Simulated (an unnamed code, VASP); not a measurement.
One calculation of In2O3, two programs

```xyz
10
Lattice="2.7435 1.5840 4.8850 -2.7435 1.5840 4.8850 0.0000 -3.1679 4.8850" Properties=species:S:1:pos:R:3 pbc="T T T"
In    0.0000    0.0000    5.2356
In    0.0000    0.0000    2.0919
In    0.0000    0.0000    9.4195
In    0.0000    0.0000   12.5632
O    -1.1183    1.5840    8.5488
O    -0.8126   -1.7605    8.5488
O     1.9309    0.1765    8.5488
O     1.1183   -1.5840    6.1063
O     0.8126    1.7605    6.1063
O    -1.9309   -0.1765    6.1063
```

Change from the starting cell: z stretched by +1 %, ions relaxed.

Alike in both runs: functional PBE; k mesh 7 × 7 × 7; occupations fermi-dirac, width 0.02 eV; no spin polarisation.

The unnamed code relaxed the structure, and its values are those at the end. VASP's run is a single point on that final structure, the one shown.

|  | VASP | unnamed code |
| --- | --- | --- |
| version | VASP 6.6.1 | unnamed code |
| potentials or method | VASP PAW PBE potentials, release 64 (In_d, O) | plane-wave PAW, scalar-relativistic |
| plane-wave cutoff (eV) | 520 | 420 |
| valence electrons in the cell | 88 | 88 |

VASP gave:

```
gap on the k mesh at the Fermi level (eV) : 1.23
pressure (GPa)                            : 7.2
rms of the force components (eV/Å)        : 0.007
```

Problem. Estimate the unnamed code's values.

Solution. gap on the k mesh at the Fermi level (eV): 1.24; pressure (GPa): 6.7; rms of the force components (eV/Å): 0.000.

The unnamed code's warnings: stress scf threshold loose.

Time and hardware:

|  | unnamed code | VASP |
| --- | --- | --- |
| wall time | 15 s | not given |
| run on | 4 threads | 1 core |
| processor | Arm Neoverse V2 | Intel Xeon 6975P-C (Granite Rapids) |
| launch command | `dft run input.yaml --threads 4 --pin off --max-ram 8192MiB --backend cpu --events-out ev --progress --plain --runs-dir out` | `mpirun -np 1 vasp_std > vasp.out` |

Each time is that of a single run on a host shared with other jobs, which can slow it. The unnamed code's time covers its whole relaxation, of 4 steps. The unnamed code was a development build.
